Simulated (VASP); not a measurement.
# Li2Pt (P6/mmm) in VASP: a series of runs, part 2 of 2

VASP 6.6.1. The steps go on from the part before.

## 4. Relaxation of cell and atoms, LDA

INCAR

```
SYSTEM = Li2Pt
ALGO = Normal ; EDIFF = 1E-7
EDIFFG = -0.03 ; ENCUT = 750
GGA = CA ; GGA_COMPAT = .FALSE.
IBRION = 2 ; ISIF = 3
ISMEAR = 0 ; LASPH = .TRUE.
LCHARG = .FALSE. ; LREAL = .FALSE.
LWAVE = .FALSE. ; NELM = 120
NELMIN = 4 ; NSW = 80
PREC = Accurate ; SIGMA = 0.1
```

KPOINTS

```
k-points
0
G
  8 8 7
  0 0 0
```

POSCAR

```
Li2Pt
1.0
    3.4900000000      0.0000000000      0.0000000000
   -1.7450000000      3.0224286592      0.0000000000
    0.0000000000      0.0000000000      3.8390000000
Pt Li
1 2
Direct
    0.0000000000      0.0000000000      0.0000000000
    0.3333333333      0.6666666667      0.5000000000
    0.6666666667      0.3333333333      0.5000000000
```

Potentials or basis: VASP PAW LDA potentials, release 64 (Pt, Li_sv).

Run with:

```
$ cat potpaw_LDA.64/Pt/POTCAR potpaw_LDA.64/Li_sv/POTCAR > POTCAR
$ mpirun -np 1 vasp_std > vasp.out
```

OUTCAR:

```text
SYSTEM = Li2Pt
   EDIFF = 1E-7
   EDIFFG = -0.03
   ENCUT = 750
   GGA = CA
   IBRION = 2
   ISIF = 3
   ISMEAR = 0
   LASPH = .TRUE.
   LREAL = .FALSE.
   NELM = 120
   NELMIN = 4
   NSW = 80
   PREC = Accurate

 ion  position               nearest neighbor table
   1  0.000  0.000  0.000-   2 2.78   3 2.78   2 2.78   3 2.78   2 2.78   2 2.78   3 2.78   3 2.78
                             3 2.78   3 2.78   2 2.78   2 2.78
   2  0.333  0.667  0.500-   3 2.01   3 2.01   3 2.01   1 2.78   1 2.78   1 2.78   1 2.78   1 2.78
                             1 2.78
   3  0.667  0.333  0.500-   2 2.01   2 2.01   2 2.01   1 2.78   1 2.78   1 2.78   1 2.78   1 2.78
                             1 2.78

  LATTYP: Found a hexagonal cell.
 ALAT       =     3.4900000000
 C/A-ratio  =     1.1000000000

  Lattice vectors:

 A1 = (   3.4900000000,   0.0000000000,   0.0000000000)
 A2 = (  -1.7450000000,   3.0224286592,   0.0000000000)
 A3 = (   0.0000000000,   0.0000000000,   3.8390000000)

Analysis of symmetry for initial positions (statically):
=====================================================================
 Subroutine PRICEL returns:
 Original cell was already a primitive cell.

 Routine SETGRP: Setting up the symmetry group for a
 hexagonal supercell.

 Subroutine GETGRP returns: Found 24 space group operations
 (whereof 24 operations were pure point group operations)
 out of a pool of 24 trial point group operations.

The static configuration has the point symmetry D_6h.

Analysis of symmetry for dynamics (positions and initial velocities):
=====================================================================
 Subroutine PRICEL returns:
 Original cell was already a primitive cell.

 Routine SETGRP: Setting up the symmetry group for a
 hexagonal supercell.

 Subroutine GETGRP returns: Found 24 space group operations
 (whereof 24 operations were pure point group operations)
 out of a pool of 24 trial point group operations.

The dynamic configuration has the point symmetry D_6h.

 Subroutine INISYM returns: Found 24 space group operations
 (whereof 24 operations are pure point group operations),
 and found     1 'primitive' translations

----------------------------------------------------------------------------------------

                                     Primitive cell

  volume of cell :      40.4948

  direct lattice vectors                    reciprocal lattice vectors
     3.490000000  0.000000000  0.000000000     0.286532951  0.165429877  0.000000000
    -1.745000000  3.022428659  0.000000000     0.000000000  0.330859753  0.000000000
     0.000000000  0.000000000  3.839000000     0.000000000  0.000000000  0.260484501

  length of vectors
     3.490000000  3.490000000  3.839000000     0.330859753  0.330859753  0.260484501

  position of ions in fractional coordinates (direct lattice)
     0.000000000  0.000000000  0.000000000
     0.333333333  0.666666667  0.500000000
     0.666666667  0.333333333  0.500000000

  ion indices of the primitive-cell ions
   primitive index   ion index
                 1           1
                 2           2
                 3           3

----------------------------------------------------------------------------------------

 KPOINTS: k-points

[... 66 lines left out ...]
   NELM   =    120;   NELMIN=  4; NELMDL= -5     # of ELM steps
   EDIFF  = 0.1E-06   stopping-criterion for ELM
   LREAL  =      F    real-space projection
   EDIFFG = -.3E-01   stopping-criterion for IOM
   NSW    =     80    number of steps for IOM
   IBRION =      2    ionic relax: 0-MD 1-quasi-New 2-CG
   NFREE  =      1    steps in history (QN), initial steepest desc. (CG)
   ISIF   =      3    stress and relaxation
   ISYM   =      2    0-nonsym 1-usesym 2-fastsym
   POTIM  = 0.5000    time-step for ionic-motion
   TEBEG  =    0.0;   TEEND  =   0.0 temperature during run
   PSTRESS=    0.0 pullay stress
   NELECT =      16.0000    total number of electrons
   NUPDOWN=      -1.0000    fix difference up-down
   EMIN   =  10.00;   EMAX   =-10.00  energy-range for DOS
   EFERMI =   0.00;   METHOD = LEGACY
   ISMEAR =     0;   SIGMA  =   0.10  broadening in eV -4-tet -1-fermi 0-gaus
   EFERMI_NEDOS =   21; number of points for ismear=-14 and -15
   IALGO  =     38    algorithm
   IMIX   =      4    mixing-type and parameters
     AMIX     =   0.40;   BMIX     =  1.00
     AMIX_MAG =   1.60;   BMIX_MAG =  1.00
  volume/ion in A,a.u.               =      13.50        91.09
  Fermi-wavevector in a.u.,A,eV,Ry     =   1.201291  2.270111 19.634575  1.443101
  Thomas-Fermi vector in A             =   2.337104
   LORBIT       =      0    0 simple, 1 ext, 2 COOP (PROOUT), +10 PAW based schemes
   GGA     = CA    functional components
   LHFCALC =     F    Hartree Fock is set to
   AEXX    =    0.0000 exact exchange contribution
   IVDW    =     0    specifies the selected vdW correction
   LEPSILON=     F    determine dielectric tensor
   LRPA    =     F    only Hartree local field effects (RPA)
 conjugate gradient relaxation of ions
 non-spin polarized calculation
 Gauss-broadening in eV      SIGMA  =   0.10
  energy-cutoff  :      750.00
  volume of cell :       40.49
 maximum number of plane-waves:      1907
 NGX is ok and might be reduce to    32

--------------------------------------- Ionic step        1  -------------------------------------------

 number of electron      16.0000004 magnetization

 Free energy of the ion-electron system (eV)
  ---------------------------------------------------
  ext. energy  EPLUGINS =         0.00000000
  ---------------------------------------------------
  free energy    TOTEN  =       -11.43166842 eV

  energy without entropy =      -11.41976874  energy(sigma->0) =      -11.42571858

------------------------ aborting loop because EDIFF is reached ----------------------------------------

  FORCE on cell =-STRESS in cart. coord.  units (eV):
  Direction    XX          YY          ZZ          XY          YZ          ZX
  --------------------------------------------------------------------------------------
  -------------------------------------------------------------------------------------
  Total       -0.2985863     -0.2985863     -5.8117590      0.0000000      0.0000000      0.0000000
  in kB      -11.8135637    -11.8135637   -229.9421473      0.0000000      0.0000000      0.0000000
  external PRESSURE =     -84.5230916 kB  Pullay stress =       0.0000000 kB
[... 61 lines left out ...]
--------------------------------------- Ionic step        3  -------------------------------------------

 number of electron      15.9999998 magnetization

 E-fermi :  10.8455     XC(G=0): -12.9730

 val. band max:       10.8345454998   @ k =   0.3750   0.0000   0.4286
 cond. band min:      10.8772028073   @ k =   0.5000   0.0000   0.4286
 fundamental gap:      0.0426573075
 Fermi energy:        10.8454797538

 k-point     1 :       0.0000    0.0000    0.0000
  band No.  band energies     occupation
      1     -34.2384      2.00000
      2     -33.5601      2.00000
      3       2.0740      2.00000
      4       4.0230      2.00000
      5       5.2823      2.00000
      6       5.2823      2.00000
      7       9.8637      2.00000
      8       9.8637      2.00000
      9      16.8597      0.00000
     10      16.8597      0.00000
     11      20.7875      0.00000
     12      20.7875      0.00000
[... 375 lines left out ...]
  FREE ENERGIE OF THE ION-ELECTRON SYSTEM (eV)
  ---------------------------------------------------
  free  energy   TOTEN  =       -10.7002844290 eV

  energy  without entropy=      -10.6891243426  energy(sigma->0) =      -10.69470439

[... ionic steps 4 to 12 ...]

--------------------------------------- Ionic step       13  -------------------------------------------

 number of electron      16.0000006 magnetization

------------------------ aborting loop because EDIFF is reached ----------------------------------------
[... 69 lines left out ...]
--------------------------------------- Ionic step       15  -------------------------------------------

 number of electron      16.0000005 magnetization

 Free energy of the ion-electron system (eV)
  ---------------------------------------------------
  ext. energy  EPLUGINS =         0.00000000
  ---------------------------------------------------
  free energy    TOTEN  =       -13.10272241 eV

  energy without entropy =      -13.09273827  energy(sigma->0) =      -13.09773034

 E-fermi :   5.6850     XC(G=0): -10.6911

 val. band max:        5.6817670846   @ k =   0.5000   0.0000   0.2857
 cond. band min:       5.7098535842   @ k =   0.3750   0.2500   0.1429
 fundamental gap:      0.0280864995
 Fermi energy:         5.6850193235

 k-point     1 :       0.0000    0.0000    0.0000
  band No.  band energies     occupation
      1     -39.0806      2.00000
      2     -38.9425      2.00000
      3      -1.3786      2.00000
      4       0.8211      2.00000
      5       2.0329      2.00000
      6       2.0329      2.00000
      7       4.9139      2.00000
      8       4.9139      2.00000
      9       9.4267      0.00000
     10       9.4267      0.00000
     11      12.1630      0.00000
     12      12.1630      0.00000
[... 375 lines left out ...]
  FREE ENERGIE OF THE ION-ELECTRON SYSTEM (eV)
  ---------------------------------------------------
  free  energy   TOTEN  =       -13.1027224105 eV

  energy  without entropy=      -13.0927382748  energy(sigma->0) =      -13.09773034

 reached required accuracy - stopping structural energy minimisation
```

OSZICAR:

```text
N       E                     dE             d eps       ncg     rms          rms(c)
DAV:   1     0.888413136105E+02    0.88841E+02   -0.92426E+03   960   0.178E+03
DAV:   2    -0.345320746975E+01   -0.92295E+02   -0.84354E+02  1056   0.323E+02
DAV:   3    -0.123004594453E+02   -0.88473E+01   -0.86459E+01  1840   0.657E+01
[... 158 lines left out ...]
DAV:   3    -0.131046049985E+02    0.81264E-02   -0.14980E-02  1140   0.119E+00    0.422E-01
DAV:   4    -0.131027744661E+02    0.18305E-02   -0.37969E-03  1104   0.465E-01    0.106E-01
DAV:   5    -0.131027257832E+02    0.48683E-04   -0.22896E-04  1212   0.130E-01    0.191E-02
DAV:   6    -0.131027224502E+02    0.33330E-05   -0.16592E-05  1196   0.362E-02    0.633E-03
DAV:   7    -0.131027224105E+02    0.39712E-07   -0.91244E-07  1344   0.812E-03
  15 F= -.13102722E+02 E0= -.13097730E+02  d E =-.161674E-01
```

Wall time 3 min (1 thread of Intel Xeon 8481C, shared host); peak memory 0.2 GiB.

Results:

- Free energy: -13.1027 eV
- Relaxed volume: 12.77 Å³/atom
- Relaxed cell: a = 4.120 Å, b = 4.120 Å, c = 2.606 Å, α = 90.00°, β = 90.00°, γ = 120.00°
- Space group after relaxing (to 0.1 Å): P6/mmm (No. 191)
- Energy gained by relaxing: 557.0 meV/atom
- Ionic steps: 15
- Pressure after relaxing: 0.0 GPa
- Band gap on the k mesh: zero (bands 8 and 9 overlap by 1.05 eV)

The path:
| step | energy change (eV) | largest force (eV/Å) | pressure (GPa) | volume (Å³) |
| --- | --- | --- | --- | --- |
| 1 | 0.0000 | 0.0000 | -8.45 | 40.49 |
| 2 | -0.5097 | 0.0000 | -2.59 | 36.36 |
| 3 | 0.7314 | 0.0000 | 86.69 | 24.39 |
| 4 | -0.7565 | 0.0000 | 3.18 | 33.89 |
| 5 | -0.8627 | 0.0000 | 19.47 | 30.06 |
| 6 | -0.8814 | 0.0000 | 12.40 | 31.38 |
| 7 | -1.1817 | 0.0000 | 13.08 | 31.74 |
| 8 | -1.1658 | 0.0000 | 26.50 | 31.64 |
| 9 | -1.3614 | 0.0000 | 17.55 | 31.86 |
| 10 | -1.6422 | 0.0000 | 2.25 | 36.57 |
| 11 | -1.6545 | 0.0000 | -1.36 | 38.30 |
| 12 | -1.6549 | 0.0000 | -0.92 | 38.07 |
| 13 | -1.6660 | 0.0000 | -0.63 | 38.18 |
| 14 | -1.6570 | 0.0000 | 0.81 | 38.47 |
| 15 | -1.6711 | 0.0000 | -0.04 | 38.31 |

Final structure:
```
Pt Li
1.0
     4.12007    0.00000    0.00000
    -2.06003    3.56808    0.00000
     0.00000    0.00000    2.60625
Pt Li
1 2
Cartesian
  0.0000 0.0000 2.6062
  0.0000 2.3787 1.3031
  2.0600 1.1894 1.3031
```

Caveat: a cell axis changed by over 15 % at a fixed basis, so the end point is rough; spin-orbit coupling is left out, which moves the levels of the heavy elements.

## 5. The runs side by side

```csv
task,cell,gap on the mesh (eV),pressure (GPa)
relaxation of cell and atoms,"relaxed to 5 GPa from a = 3.490, b = 3.490, c = 3.839 Å, angles 90.0, 90.0, 120.0°, 3 atoms",none,5.0
single point,"a = 3.880, b = 3.880, c = 2.606 Å, angles 90.0, 90.0, 120.0°, 3 atoms",none,10.1
relaxation of cell and atoms,"relaxed from a = 3.490, b = 3.490, c = 3.839 Å, angles 90.0, 90.0, 120.0°, 3 atoms",none,0.0
```

Alike in all rows: level LDA; potentials or basis VASP PAW LDA potentials, release 64 (Pt, Li_sv); no spin polarisation; k mesh 8 × 8 × 7; cutoff (eV) 750; smearing gaussian 0.1 eV.

Caveats: spin-orbit coupling is left out, which moves the levels of the heavy elements; a cell axis changed by over 15 % at a fixed basis, so the end point is rough (at least some runs); the cell is relaxed towards a set pressure, so the run minimises the enthalpy, not the energy (at least some runs); the cell stands under pressure (at least some runs).

Absolute energies hang on the potentials; compare differences alone.

The gap in the log of VASP goes by the Fermi energy; the results here count the filled bands.